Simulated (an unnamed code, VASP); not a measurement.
## CsCl: VASP beside the unnamed code

```xyz
2
Lattice="4.0949 0.2474 0.2474 0.2474 4.0949 -0.2474 0.2474 -0.2474 4.0949" Properties=species:S:1:pos:R:3 pbc="T T T"
Cs   -0.0302    0.0302    0.0302
Cl    2.3251    2.0172    2.0172
```

Alike in both runs: task single point; functional PBEsol; k mesh 6 × 6 × 6; occupations gaussian, width 0.02 eV; no spin polarisation.

```csv
,VASP,unnamed code
version,VASP 6.6.1,unnamed code
potentials or method,"VASP PAW PBE potentials, release 64 (Cs_sv, Cl), cutoff 500 eV","scalar-relativistic, plane waves, PAW"
valence electrons in the cell,16,16
```

```tsv
	VASP	unnamed code	unnamed code less VASP
gap on the k mesh at the Fermi level (eV)	4.65	4.67	+0.022
least direct gap on the mesh (eV)	4.65	4.67	+0.022
pressure (GPa)	1.9	1.8	-0.08
traceless stress, the component that is largest in VASP (GPa)	-2.79	-2.70	+0.083
rms of the force components (eV/Å)	0.266	0.259	-0.0073
```

VASP's potentials were made for PBE, not for PBEsol. Atom by atom the forces differ by 0.007 eV/Å (rms over components). The functional is the same, so the differences come from potentials, cutoffs and numerics.

Neither program's run includes spin-orbit coupling.
